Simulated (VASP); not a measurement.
# B (Im-3m) in VASP: a series of runs

Runs on B. Level: PBE. Tasks: single point, relaxation of cell and atoms.

All numbers are computed with VASP 6.6.1; they aren't measurements. Logs are shortened: lines on timing, memory, paths and dates and some standing lists are left out, and cuts for length are marked.

**1. The cell of the first run**

Symmetry: Im-3m, No. 229, cubic system. Conventional cell: a = 2.292 Å, b = 2.292 Å, c = 2.292 Å, α = 90.00°, β = 90.00°, γ = 90.00°. Within 2.6 Å of B (site symmetry m-3m) lie 14 B at 1.99 to 2.29 Å.

**2. Single point, PBE (volume scaled by 0.98)**

The input, INCAR:

```
PREC = Accurate ; ENCUT = 520
EDIFF = 1E-6 ; ISMEAR = -1
SIGMA = 0.08 ; LREAL = False
LASPH = True ; NELM = 60
ALGO = Normal ; ISIF = 2
LWAVE = False ; LCHARG = False
GGA = PE ; NBANDS = 8
```

The input, KPOINTS:

```
regular mesh
0
Gamma
  18 18 18
```

The input, POSCAR:

```
B
1.0
   -1.1460566302      1.1460566302      1.1460566302
    1.1460566302     -1.1460566302      1.1460566302
    1.1460566302      1.1460566302     -1.1460566302
B
1
Direct
    0.0000000000      0.0000000000      0.0000000000
```

Potentials or basis: VASP PAW PBE potentials, release 64 (B).

Launch:

```
$ cat potpaw_PBE.64/B/POTCAR > POTCAR
$ mpirun -np 1 vasp_std > vasp.out
```

OUTCAR:

```text
PREC = Accurate
   ENCUT = 520
   EDIFF = 1E-6
   ISMEAR = -1
   LREAL = False
   LASPH = True
   NELM = 60
   ISIF = 2
   GGA = PE

 ion  position               nearest neighbor table
   1  0.000  0.000  0.000-

  LATTYP: Found a body centered cubic cell.
 ALAT       =     2.2921132604

  Lattice vectors:

 A1 = (  -1.1460566302,   1.1460566302,   1.1460566302)
 A2 = (   1.1460566302,  -1.1460566302,   1.1460566302)
 A3 = (   1.1460566302,   1.1460566302,  -1.1460566302)

Analysis of symmetry for initial positions (statically):
=====================================================================
 Subroutine PRICEL returns:
 Original cell was already a primitive cell.

 Routine SETGRP: Setting up the symmetry group for a
 body centered cubic supercell.

 Subroutine GETGRP returns: Found 48 space group operations
 (whereof 48 operations were pure point group operations)
 out of a pool of 48 trial point group operations.

The static configuration has the point symmetry O_h .

Analysis of symmetry for dynamics (positions and initial velocities):
=====================================================================
 Subroutine PRICEL returns:
 Original cell was already a primitive cell.

 Routine SETGRP: Setting up the symmetry group for a
 body centered cubic supercell.

 Subroutine GETGRP returns: Found 48 space group operations
 (whereof 48 operations were pure point group operations)
 out of a pool of 48 trial point group operations.

The dynamic configuration has the point symmetry O_h .

 Subroutine INISYM returns: Found 48 space group operations
 (whereof 48 operations are pure point group operations),
 and found     1 'primitive' translations

----------------------------------------------------------------------------------------

                                     Primitive cell

  volume of cell :       6.0211

  direct lattice vectors                    reciprocal lattice vectors
    -1.146056630  1.146056630  1.146056630     0.000000000  0.436278616  0.436278616
     1.146056630 -1.146056630  1.146056630     0.436278616  0.000000000  0.436278616
     1.146056630  1.146056630 -1.146056630     0.436278616  0.436278616  0.000000000

  length of vectors
     1.985028312  1.985028312  1.985028312     0.616991135  0.616991135  0.616991135
[... 71 lines left out ...]
   ISTART =      0    job   : 0-new  1-cont  2-samecut
   ICHARG =      2    charge: 1-file 2-atom 10-const
   ISPIN  =      1    spin polarized calculation?
   LNONCOLLINEAR =      F non collinear calculations
   LSORBIT =      F    spin-orbit coupling
   LASPH  =      T    aspherical Exc in radial PAW
   ENCUT  =  520.0 eV  38.22 Ry    6.18 a.u.   3.69  3.69  3.69*2*pi/ulx,y,z
   NELM   =     60;   NELMIN=  2; NELMDL= -5     # of ELM steps
   EDIFF  = 0.1E-05   stopping-criterion for ELM
   LREAL  =      F    real-space projection
   EDIFFG = 0.1E-04   stopping-criterion for IOM
   NSW    =      0    number of steps for IOM
   IBRION =     -1    ionic relax: 0-MD 1-quasi-New 2-CG
   NFREE  =      0    steps in history (QN), initial steepest desc. (CG)
   ISIF   =      2    stress and relaxation
   ISYM   =      2    0-nonsym 1-usesym 2-fastsym
   POTIM  = 0.5000    time-step for ionic-motion
   TEBEG  =    0.0;   TEEND  =   0.0 temperature during run
   PSTRESS=    0.0 pullay stress
   NELECT =       3.0000    total number of electrons
   NUPDOWN=      -1.0000    fix difference up-down
   EMIN   =  10.00;   EMAX   =-10.00  energy-range for DOS
   EFERMI =   0.00;   METHOD = LEGACY
   ISMEAR =    -1;   SIGMA  =   0.08  broadening in eV -4-tet -1-fermi 0-gaus
   EFERMI_NEDOS =   21; number of points for ismear=-14 and -15
   IALGO  =     38    algorithm
   IMIX   =      4    mixing-type and parameters
     AMIX     =   0.40;   BMIX     =  1.00
     AMIX_MAG =   1.60;   BMIX_MAG =  1.00
  volume/ion in A,a.u.               =       6.02        40.63
  Fermi-wavevector in a.u.,A,eV,Ry     =   1.297844  2.452570 22.917642  1.684399
  Thomas-Fermi vector in A             =   2.429210
   LORBIT       =      0    0 simple, 1 ext, 2 COOP (PROOUT), +10 PAW based schemes
   GGA     = PE    functional components
   LHFCALC =     F    Hartree Fock is set to
   AEXX    =    0.0000 exact exchange contribution
   IVDW    =     0    specifies the selected vdW correction
   LEPSILON=     F    determine dielectric tensor
   LRPA    =     F    only Hartree local field effects (RPA)
 non-spin polarized calculation
  energy-cutoff  :      520.00
  volume of cell :        6.02
 maximum number of plane-waves:       177
   NGX =  7   NGY =  7   NGZ =  7

 number of electron       3.0000000 magnetization

 Free energy of the ion-electron system (eV)
  ---------------------------------------------------
  ext. energy  EPLUGINS =         0.00000000
  ---------------------------------------------------
  free energy    TOTEN  =        -4.99230332 eV

  energy without entropy =       -4.98770880  energy(sigma->0) =       -4.99000606

 E-fermi :  10.2572     XC(G=0): -12.9408

 val. band max:       10.2252273582   @ k =  -0.4444   0.5000   0.3889
 cond. band min:      10.3162895954   @ k =   0.2778   0.1111   0.1111
 fundamental gap:      0.0910622372
 Fermi energy:        10.2571761814

 k-point     1 :       0.0000    0.0000    0.0000
  band No.  band energies     occupation
      1      -8.6383      2.00000
      2      26.0593      0.00000
      3      26.0593      0.00000
      4      26.0593      0.00000
      5      44.4254      0.00000
      6      44.4254      0.00000
      7      44.4254      0.00000
      8      48.2904      0.00000
[... 243 lines left out ...]
 k-point    24 :       0.3889    0.1111   -0.0000
  band No.  band energies     occupation
      1       0.3685      2.00000
      2       7.1878      2.00000
      3      17.5249      0.00000
      4      21.5942      0.00000
      5      35.3776      0.00000
      6      37.4002      0.00000
      7      49.0001      0.00000
      8      51.1463      0.00000

 [... further k-points ...]
[... 5 lines left out ...]
  --------------------------------------------------------------------------------------
  -------------------------------------------------------------------------------------
  Total        0.1796160      0.1796160      0.1796160      0.0000000     -0.0000000      0.0000000
  in kB       47.7944433     47.7944433     47.7944433      0.0000000     -0.0000000      0.0000000
  external PRESSURE =      47.7944433 kB  Pullay stress =       0.0000000 kB

 VOLUME and BASIS-vectors are now :
 -----------------------------------------------------------------------------
  energy-cutoff  :      520.00
  volume of cell :        6.02
      direct lattice vectors                 reciprocal lattice vectors
    -1.146056630  1.146056630  1.146056630     0.000000000  0.436278616  0.436278616
     1.146056630 -1.146056630  1.146056630     0.436278616  0.000000000  0.436278616
     1.146056630  1.146056630 -1.146056630     0.436278616  0.436278616  0.000000000

 POSITION                                       TOTAL-FORCE (eV/Angst)
 -----------------------------------------------------------------------------------
      0.00000      0.00000      0.00000        -0.000000     -0.000000     -0.000000
 -----------------------------------------------------------------------------------
    total drift:                               -0.000000      0.000000     -0.000000

  FREE ENERGIE OF THE ION-ELECTRON SYSTEM (eV)
  ---------------------------------------------------
  free  energy   TOTEN  =        -4.9923033177 eV

  energy  without entropy=       -4.9877087968  energy(sigma->0) =       -4.99000606
```

Run time: 5.5 s. Hardware: 1 thread of Intel Xeon 6975P-C, shared host; peak memory 0.11 GiB.

What came out:

```
Free energy : -4.9923 eV
Pressure    : 4.8 GPa
```

[end of part 1 of 2]
